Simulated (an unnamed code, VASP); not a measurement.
## One calculation of Hf, two programs

Contents of INCAR:

```
SYSTEM = Hf
  ALGO = Normal
  EDIFF = 1E-6
  EDIFFG = -0.01
  ENCUT = 600
  GGA = PE
  IBRION = 2
  ISIF = 3
  ISMEAR = 0
  LASPH = .TRUE.
  LCHARG = .FALSE.
  LREAL = .FALSE.
  LWAVE = .FALSE.
  NELM = 100
  NSW = 80
  PREC = Accurate
  SIGMA = 0.1
```

The input KPOINTS:

```
k-points
0
G
  10 10 10
  0 0 0
```

Contents of POSCAR:

```
Hf
1.0
    0.0000000000      3.7235538284      3.7235538284
    3.7235538284      0.0000000000      3.7235538284
    3.7235538284      3.7235538284      0.0000000000
Hf
2
Direct
    0.2500000000      0.2500000000      0.2500000000
    0.0000000000      0.0000000000      0.0000000000
```

Input for the unnamed code:

```yaml
crystal:
  lattice:
    - [0.0, 3.7235538284, 3.7235538284]
    - [3.7235538284, 0.0, 3.7235538284]
    - [3.7235538284, 3.7235538284, 0.0]
  atoms:
    - { symbol: Hf, position: [0.25, 0.25, 0.25] }
    - { symbol: Hf, position: [0.0, 0.0, 0.0] }
basis:
  ecutwfc: 420
kpoints:
  mp_grid: { grid: [10, 10, 10] }
hamiltonian:
  xc: pbe
scf:
  occupations: { method: gaussian, width: 0.1 }
output:
  forces: true
  stress: true
  eigenvalues: true
relax:
  adjacent_minimum: "off"
  f_tol: 0.01
  max_steps: 60
  cell: { stress_tol: 0.1 }
```

Alike in both runs: task relaxation of cell and atoms; functional PBE; k mesh 10 × 10 × 10; occupations gaussian, width 0.1 eV; no spin polarisation.

|  | VASP | unnamed code |
| --- | --- | --- |
| version | VASP 6.6.1 | unnamed code |
| potentials or method | VASP PAW PBE potentials, release 64 (Hf_pv), cutoff 600 eV | scalar-relativistic, plane waves, PAW |
| valence electrons in the cell | 20 | 52 |

|  | VASP | unnamed code | unnamed code less VASP |
| --- | --- | --- | --- |
| gap on the k mesh at the Fermi level, each at its own relaxed structure (eV) | none | none | - |
| relaxed volume (Å³/atom) | 34.69 | 35.01 | +0.319 |
| relaxed cell length with the largest relative difference (Å) | 4.612 | 4.626 | +0.0141 |

A gap of «none» marks a metal or a gap that the smearing closes. VASP's potentials hold 20 valence electrons a cell and the unnamed code's 52, so a difference there can come from the potentials and not from the codes.

Spin-orbit coupling is off throughout. Noted on VASP's run: the volume moved by over 15 %.

Run times:

|  | unnamed code | VASP |
| --- | --- | --- |
| wall time | 46 s | not given |
| run on | 1 thread | 1 core |
| processor | Arm Neoverse V1 | Intel Xeon 8259CL |
| launch command | `dft run input.yaml --threads 1 --pin off --max-ram 2560MiB --backend cpu --events-out ev --progress --plain --runs-dir out` | `mpirun -np 1 vasp_std > vasp.out` |

Each time is that of a single run on a host shared with other jobs, which can slow it. The unnamed code's time covers its whole relaxation, of 6 steps. The unnamed code was a development build. These times show the scale of the cost.
